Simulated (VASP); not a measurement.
# AlCr3Ga4 (Pmmm) in VASP: notebook

Runs on AlCr3Ga4. Level: PBE. Tasks: single point.

Everything below comes from runs of VASP 6.6.1. Logs are shortened: lines on timing, memory, paths and dates and some standing lists are left out, and cuts for length are marked.

## Step 1: The cell of the first run

Symmetry: Pmmm, No. 47, orthorhombic system. Conventional cell: a = 3.423 Å, b = 3.446 Å, c = 9.262 Å, α = 90.00°, β = 90.00°, γ = 90.00°. Cr (site symmetry mm2) has 6 Ga at 2.56 to 2.60 Å and 4 Al at 2.99 Å and 7 Cr at 3.36 to 3.48 Å within 3.5 Å. Within 3.5 Å of Cr (site symmetry mmm) lie 12 Ga at 2.60 to 2.62 Å and 8 Cr at 3.36 to 3.45 Å. Al (site symmetry mmm) has 2 Ga at 2.67 Å and 8 Cr at 2.99 Å and 4 Al at 3.42 to 3.45 Å within 3.5 Å. Within 2.7 Å of Ga (site symmetry mm2) lie 2 Ga at 1.98 Å and 6 Cr at 2.60 Å and 1 Al at 2.67 Å. Ga (site symmetry mm2) has 3 Ga at 1.96 to 1.98 Å and 6 Cr at 2.56 to 2.62 Å within 2.7 Å.

## Step 2: Single point, PBE

Contents of INCAR:

```
SYSTEM = AlCr3Ga4
ALGO     = Normal         ! electronic algorithm
EDIFF    = 1E-6           ! SCF threshold, eV
ENCUT    = 520            ! plane-wave cutoff, eV
GGA      = PE             ! functional
ISIF     = 2              ! what is computed and relaxed
ISMEAR   = -1             ! smearing method
LASPH    = .True.         ! aspherical terms in the spheres
LCHARG   = .True.         ! write CHGCAR
LELF     = .True.         ! ELF
LREAL    = .False.        ! projectors in reciprocal space
LVHAR    = .True.       
LWAVE    = .False.        ! write WAVECAR
NBANDS   = 56             ! bands
NELM     = 80             ! most SCF steps
PREC     = Accurate       ! precision mode
SIGMA    = 0.1            ! smearing width, eV
```

Contents of KPOINTS:

```
k-points
0
Gamma
  5 2 5
  0 0 0
```

Contents of POSCAR:

```
AlCr3Ga4
1.0
    3.4456460000      0.0000000000      0.0000000000
    0.0000000000      9.2616180000      0.0000000000
    0.0000000000      0.0000000000      3.4225200000
Cr Al Ga
3 1 4
Direct
    0.0000000000      0.3120000000      0.0000000000
    0.0000000000      0.6880000000      0.0000000000
    0.5000000000      0.0000000000      0.0000000000
    0.5000000000      0.5000000000      0.5000000000
    0.5000000000      0.2120000000      0.5000000000
    0.5000000000      0.7880000000      0.5000000000
    0.0000000000      0.1060000000      0.5000000000
    0.0000000000      0.8940000000      0.5000000000
```

Potentials or basis: VASP PAW PBE potentials, release 64 (Cr_pv, Al, Ga_d).

Run with:

```sh
cat potpaw_PBE.64/Cr_pv/POTCAR potpaw_PBE.64/Al/POTCAR potpaw_PBE.64/Ga_d/POTCAR > POTCAR
mpirun -np 1 vasp_std > vasp.out
```

OUTCAR:

```text
SYSTEM = AlCr3Ga4
   EDIFF = 1E-6
   ENCUT = 520
   GGA = PE
   ISIF = 2
   ISMEAR = -1
   LASPH = .True.
   LREAL = .False.
   NELM = 80
   PREC = Accurate

 ion  position               nearest neighbor table
   1  0.000  0.312  0.000-   7 2.56   7 2.56   5 2.60   5 2.60   5 2.60   5 2.60   4 2.99   4 2.99
                             4 2.99   4 2.99
   2  0.000  0.688  0.000-   8 2.56   8 2.56   6 2.60   6 2.60   6 2.60   6 2.60   4 2.99   4 2.99
                             4 2.99   4 2.99
   3  0.500  0.000  0.000-   5 2.60   6 2.60   5 2.60   6 2.60   7 2.62   8 2.62   7 2.62   8 2.62
                             7 2.62   8 2.62   7 2.62   8 2.62
   4  0.500  0.500  0.500-   5 2.67   6 2.67   1 2.99   2 2.99   1 2.99   2 2.99   1 2.99   2 2.99
                             1 2.99   2 2.99
   5  0.500  0.212  0.500-   7 1.98   7 1.98   1 2.60   1 2.60   1 2.60   1 2.60   3 2.60   3 2.60
                             4 2.67
   6  0.500  0.788  0.500-   8 1.98   8 1.98   2 2.60   2 2.60   2 2.60   2 2.60   3 2.60   3 2.60
                             4 2.67
   7  0.000  0.106  0.500-   8 1.96   5 1.98   5 1.98   1 2.56   1 2.56   3 2.62   3 2.62   3 2.62
                             3 2.62
   8  0.000  0.894  0.500-   7 1.96   6 1.98   6 1.98   2 2.56   2 2.56   3 2.62   3 2.62   3 2.62
                             3 2.62

  LATTYP: Found a simple orthorhombic cell.
 ALAT       =     3.4225200000
 B/A-ratio  =     1.0067570095
 C/A-ratio  =     2.7060814838

  Lattice vectors:

 A1 = (   0.0000000000,   0.0000000000,   3.4225200000)
 A2 = (   3.4456460000,   0.0000000000,   0.0000000000)
 A3 = (   0.0000000000,   9.2616180000,   0.0000000000)

Analysis of symmetry for initial positions (statically):
=====================================================================
 Subroutine PRICEL returns:
 Original cell was already a primitive cell.

 Routine SETGRP: Setting up the symmetry group for a
 simple orthorhombic supercell.

 Subroutine GETGRP returns: Found  8 space group operations
 (whereof  8 operations were pure point group operations)
 out of a pool of  8 trial point group operations.

The static configuration has the point symmetry D_2h.

Analysis of symmetry for dynamics (positions and initial velocities):
=====================================================================
 Subroutine PRICEL returns:
 Original cell was already a primitive cell.

 Routine SETGRP: Setting up the symmetry group for a
 simple orthorhombic supercell.

 Subroutine GETGRP returns: Found  8 space group operations
 (whereof  8 operations were pure point group operations)
 out of a pool of  8 trial point group operations.

The dynamic configuration has the point symmetry D_2h.

[... 112 lines left out ...]
   TEBEG  =    0.0;   TEEND  =   0.0 temperature during run
   PSTRESS=    0.0 pullay stress
   NELECT =      91.0000    total number of electrons
   NUPDOWN=      -1.0000    fix difference up-down
   EMIN   =  10.00;   EMAX   =-10.00  energy-range for DOS
   EFERMI =   0.00;   METHOD = LEGACY
   ISMEAR =    -1;   SIGMA  =   0.10  broadening in eV -4-tet -1-fermi 0-gaus
   EFERMI_NEDOS =   21; number of points for ismear=-14 and -15
   IALGO  =     38    algorithm
   IMIX   =      4    mixing-type and parameters
     AMIX     =   0.40;   BMIX     =  1.00
     AMIX_MAG =   1.60;   BMIX_MAG =  1.00
  volume/ion in A,a.u.               =      13.65        92.13
  Fermi-wavevector in a.u.,A,eV,Ry     =   1.540473  2.911072 32.287406  2.373057
  Thomas-Fermi vector in A             =   2.646555
   LORBIT       =      0    0 simple, 1 ext, 2 COOP (PROOUT), +10 PAW based schemes
   GGA     = PE    functional components
   LHFCALC =     F    Hartree Fock is set to
   AEXX    =    0.0000 exact exchange contribution
   IVDW    =     0    specifies the selected vdW correction
   LEPSILON=     F    determine dielectric tensor
   LRPA    =     F    only Hartree local field effects (RPA)
 non-spin polarized calculation
  energy-cutoff  :      520.00
  volume of cell :      109.22
 maximum number of plane-waves:      2963
 NGX is ok and might be reduce to    28
   NGX = 13   NGY = 35   NGZ = 13

 number of electron      90.9999980 magnetization

 Free energy of the ion-electron system (eV)
  ---------------------------------------------------
  ext. energy  EPLUGINS =         0.00000000
  ---------------------------------------------------
  free energy    TOTEN  =       -33.91262500 eV

  energy without entropy =      -33.62172885  energy(sigma->0) =      -33.76717693

 E-fermi :   8.9879     XC(G=0): -12.3464

 val. band max:        8.9841404972   @ k =   0.0000   0.0000   0.2000
 cond. band min:       8.9978699226   @ k =   0.0000   0.0000   0.0000
 fundamental gap:      0.0137294255
 Fermi energy:         8.9878893056

 k-point     1 :       0.0000    0.0000    0.0000
  band No.  band energies     occupation
      1     -34.2059      2.00000
      2     -34.1327      2.00000
      3     -34.0950      2.00000
      4     -33.8540      2.00000
      5     -33.8535      2.00000
      6     -33.8474      2.00000
[... 1051 lines left out ...]
     55      11.6516      0.00000
     56      11.7449      0.00000

------------------------ aborting loop because EDIFF is reached ----------------------------------------

  FORCE on cell =-STRESS in cart. coord.  units (eV):
  Direction    XX          YY          ZZ          XY          YZ          ZX
  --------------------------------------------------------------------------------------
  -------------------------------------------------------------------------------------
  Total       42.7618832     28.4323499     -4.0458747      0.0000000      0.0000000      0.0000000
  in kB      627.2835366    417.0804384    -59.3498327      0.0000000      0.0000000      0.0000000
  external PRESSURE =     328.3380475 kB  Pullay stress =       0.0000000 kB

 VOLUME and BASIS-vectors are now :
 -----------------------------------------------------------------------------
  energy-cutoff  :      520.00
  volume of cell :      109.22
      direct lattice vectors                 reciprocal lattice vectors
     3.445646000  0.000000000  0.000000000     0.290221340  0.000000000  0.000000000
     0.000000000  9.261618000  0.000000000     0.000000000  0.107972495  0.000000000
     0.000000000  0.000000000  3.422520000     0.000000000  0.000000000  0.292182369

 POSITION                                       TOTAL-FORCE (eV/Angst)
 -----------------------------------------------------------------------------------
      0.00000      2.88962      0.00000         0.000000      0.747695      0.000000
      0.00000      6.37199      0.00000         0.000000     -0.747695      0.000000
      1.72282      0.00000      0.00000         0.000000      0.000000      0.000000
      1.72282      4.63081      1.71126         0.000000      0.000000      0.000000
      1.72282      1.96346      1.71126         0.000000      8.575101      0.000000
      1.72282      7.29815      1.71126         0.000000     -8.575101     -0.000000
      0.00000      0.98173      1.71126         0.000000      1.227138     -0.000000
      0.00000      8.27989      1.71126         0.000000     -1.227138      0.000000
 -----------------------------------------------------------------------------------
    total drift:                                0.000000      0.000000      0.000000

  FREE ENERGIE OF THE ION-ELECTRON SYSTEM (eV)
  ---------------------------------------------------
  free  energy   TOTEN  =       -33.9126250010 eV

  energy  without entropy=      -33.6217288531  energy(sigma->0) =      -33.76717693
```

Wall time 81 s (1 thread of Intel Xeon 6975P-C (Granite Rapids), shared host); peak memory 0.27 GiB.

Results:

```yaml
Free_energy: -33.9126 eV
Pressure: 32.8 GPa
Largest_force: 8.575 eV/Å
Band_gap_on_the_k_mesh: zero (an odd number of electrons rules out a gap without spin polarisation)
```

Forces in eV/Å, atoms in the order of the input:
```
Cr   0.000  0.748  0.000
Cr   0.000 -0.748  0.000
Cr   0.000  0.000  0.000
Al   0.000  0.000  0.000
Ga   0.000  8.575  0.000
Ga   0.000 -8.575  0.000
Ga   0.000  1.227  0.000
Ga   0.000 -1.227  0.000
```

Stress tensor (GPa, compression positive):
```
62.73  0.00  0.00
 0.00 41.71  0.00
 0.00  0.00 -5.93
```

Levels at points of the mesh, in eV from the Fermi level:
| k point | band 44 | band 45 | band 46 | band 47 | band 48 | band 49 |
| --- | --- | --- | --- | --- | --- | --- |
| (0.00, 0.00, 0.00) | 0.01 | 0.13 | 0.16 | 0.24 | 0.34 | 0.71 |
| (0.00, 0.50, 0.00) | -0.24 | 0.05 | 0.13 | 0.17 | 0.72 | 0.76 |

Caveat: the k points lie up to 0.37 Å⁻¹ apart, too coarse for converged energies and pressures of a metal; the run has no spin polarisation; forces of over 1 eV/Å act on the atoms, so gaps and moduli don't describe the material at rest.

## Step 3: Single point, PBE

Contents of INCAR:

```
ALGO = Normal
EDIFF = 1E-6
ENCUT = 520
GGA = PE
ISIF = 2
ISMEAR = -1
LASPH = T
LCHARG = F
LREAL = F
LWAVE = F
NBANDS = 56
NELM = 80
PREC = Accurate
SIGMA = 0.1
```

Contents of KPOINTS:

```
k-points
0
Gamma
  5 2 5
```

POSCAR is that of step 2.

Potentials or basis: VASP PAW PBE potentials, release 64 (Cr_pv, Al, Ga_d).

Run with:

```sh
cat potpaw_PBE.64/Cr_pv/POTCAR potpaw_PBE.64/Al/POTCAR potpaw_PBE.64/Ga_d/POTCAR > POTCAR
mpirun -np 1 vasp_std > vasp.out
```

Wall time 69 s (1 thread of Intel Xeon 6975P-C (Granite Rapids), shared host); peak memory 0.27 GiB.

Results (log left out):

- Free energy: -33.9126 eV
- Pressure: 32.8 GPa
- Largest force: 8.575 eV/Å
- Band gap on the k mesh: zero (an odd number of electrons rules out a gap without spin polarisation)

Forces in eV/Å, atoms in the order of the input:
```
Cr   0.000  0.748  0.000
Cr   0.000 -0.748  0.000
Cr   0.000  0.000  0.000
Al   0.000  0.000  0.000
Ga   0.000  8.575  0.000
Ga   0.000 -8.575  0.000
Ga   0.000  1.227  0.000
Ga   0.000 -1.227  0.000
```

Stress tensor (GPa, compression positive):
```
62.73  0.00  0.00
 0.00 41.71  0.00
 0.00  0.00 -5.93
```

Levels at points of the mesh, in eV from the Fermi level:
| k point | band 44 | band 45 | band 46 | band 47 | band 48 | band 49 |
| --- | --- | --- | --- | --- | --- | --- |
| (0.00, 0.00, 0.00) | 0.01 | 0.13 | 0.16 | 0.24 | 0.34 | 0.71 |
| (0.00, 0.50, 0.00) | -0.24 | 0.05 | 0.13 | 0.17 | 0.72 | 0.76 |

Caveat: the k points lie up to 0.37 Å⁻¹ apart, too coarse for converged energies and pressures of a metal; the run has no spin polarisation; forces of over 1 eV/Å act on the atoms, so gaps and moduli don't describe the material at rest.

## Step 4: Single point, PBE

Contents of INCAR:

```
SYSTEM = AlCr3Ga4
PREC     = Accurate       ! precision mode
ENCUT    = 520            ! plane-wave cutoff, eV
EDIFF    = 1E-6           ! SCF threshold, eV
ISMEAR   = -1             ! smearing method
SIGMA    = 0.05           ! smearing width, eV
LREAL    = .FALSE.        ! projectors in reciprocal space
LASPH    = .TRUE.         ! aspherical terms in the spheres
NELM     = 100            ! most SCF steps
ALGO     = Normal         ! electronic algorithm
ISIF     = 2              ! what is computed and relaxed
LWAVE    = .FALSE.        ! write WAVECAR
LCHARG   = .TRUE.         ! write CHGCAR
GGA      = PE             ! functional
LELF     = .TRUE.         ! ELF
LVHAR    = .TRUE.       
NBANDS   = 56             ! bands
```

Contents of KPOINTS:

```
Automatic mesh
0
G
  5 2 5
  0 0 0
```

POSCAR is that of step 3.

Run with:

```sh
cat potpaw_PBE.64/Cr_pv/POTCAR potpaw_PBE.64/Al/POTCAR potpaw_PBE.64/Ga_d/POTCAR > POTCAR
mpirun -np 1 vasp_std > vasp.out
```

Run time: 68 s. Hardware: 1 thread of Intel Xeon 6975P-C (Granite Rapids), shared host; peak memory 0.27 GiB.

The run converged. Its results:

```
Free energy            : -33.8016 eV
Pressure               : 32.6 GPa
Largest force          : 8.616 eV/Å
Band gap on the k mesh : zero (an odd number of electrons rules out a gap without spin polarisation)
```

Forces in eV/Å, atoms in the order of the input:
```
Cr   0.000  0.679  0.000
Cr   0.000 -0.679  0.000
Cr   0.000  0.000  0.000
Al   0.000  0.000  0.000
Ga   0.000  8.616  0.000
Ga   0.000 -8.616  0.000
Ga   0.000  1.272  0.000
Ga   0.000 -1.272  0.000
```

Stress tensor (GPa, compression positive):
```
62.18  0.00  0.00
 0.00 41.47  0.00
 0.00  0.00 -5.89
```

Levels at points of the mesh, in eV from the Fermi level:
| k point | band 44 | band 45 | band 46 | band 47 | band 48 | band 49 |
| --- | --- | --- | --- | --- | --- | --- |
| (0.00, 0.00, 0.00) | 0.02 | 0.14 | 0.17 | 0.24 | 0.33 | 0.72 |
| (0.00, 0.50, 0.00) | -0.23 | 0.04 | 0.14 | 0.18 | 0.72 | 0.77 |

Caveat: the k points lie up to 0.37 Å⁻¹ apart, too coarse for converged energies and pressures of a metal; the run has no spin polarisation; forces of over 1 eV/Å act on the atoms, so gaps and moduli don't describe the material at rest. Spin polarisation is off, so any magnetic state and its effect on volume and gap are missing.
